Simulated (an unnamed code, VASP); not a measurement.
**Au: VASP beside the unnamed code**

File INCAR:

```
SYSTEM = Au
PREC = Accurate
ENCUT = 520
EDIFF = 1E-7
ISMEAR = 0
SIGMA = 0.15
LREAL = .FALSE.
LASPH = .TRUE.
NELM = 100
ALGO = Fast
ISIF = 2
LWAVE = .FALSE.
LCHARG = .FALSE.
GGA = PS
NBANDS = 18
```

File KPOINTS:

```
Automatic mesh
0
G
  24 24 12
  0 0 0
```

File POSCAR:

```
Au
1.0
    2.8651901210      0.0000000000      0.0000000000
   -1.4325950605      2.4813274315      0.0000000000
    0.0000000000      0.0000000000      4.9103424640
Au
2
Direct
    0.3333333333      0.6666666667      0.7500000000
    0.6666666667      0.3333333333      0.2500000000
```

Input for the unnamed code:

```yaml
crystal:
  lattice:
    - [2.865190121, 0.0, 0.0]
    - [-1.4325950605, 2.4813274315, 0.0]
    - [0.0, 0.0, 4.910342464]
  atoms:
    - { symbol: Au, position: [0.3333333333, 0.6666666667, 0.75] }
    - { symbol: Au, position: [0.6666666667, 0.3333333333, 0.25] }
basis:
  ecutwfc: 420
kpoints:
  mp_grid: { grid: [24, 24, 12] }
hamiltonian:
  xc: pbesol
scf:
  occupations: { method: gaussian, width: 0.15 }
output:
  forces: true
  stress: true
  eigenvalues: true
```

Change from the starting cell: strain +0.000 along x and y, +0.025 along z, atoms carried along.

Alike in both runs: task single point; functional PBEsol; k mesh 24 × 24 × 12; occupations gaussian, width 0.15 eV; no spin polarisation.

```csv
,VASP,unnamed code
version,VASP 6.6.1,unnamed code
potentials or method,"VASP PAW PBE potentials, release 64 (Au)","scalar-relativistic, plane waves, PAW"
plane-wave cutoff (eV),520,420
valence electrons in the cell,22,38
```

|  | VASP | unnamed code | unnamed code less VASP |
| --- | --- | --- | --- |
| gap on the k mesh at the Fermi level (eV) | none | none | - |
| pressure (GPa) | -4.0 | -3.7 | +0.25 |
| traceless stress, the component that is largest in VASP (GPa) | -1.01 | -1.00 | +0.012 |

VASP's potentials were made for PBE, not for PBEsol. A gap of «none» marks a metal or a gap that the smearing closes. VASP's potentials hold 22 valence electrons a cell and the unnamed code's 38, so a difference there can come from the potentials and not from the codes.

Neither program's run includes spin-orbit coupling.

Run times:

- unnamed code: 4 s of wall time on 2 threads of an Intel Xeon 6975P-C (Granite Rapids), started by `dft run input.yaml --threads 2 --pin off --max-ram 5120MiB --backend cpu --events-out ev --progress --plain --runs-dir out`.

Each time is that of a single run on a host shared with other jobs, which can slow it. A time includes anything else that the run computed. The unnamed code was a development build. These times show the scale of the cost.
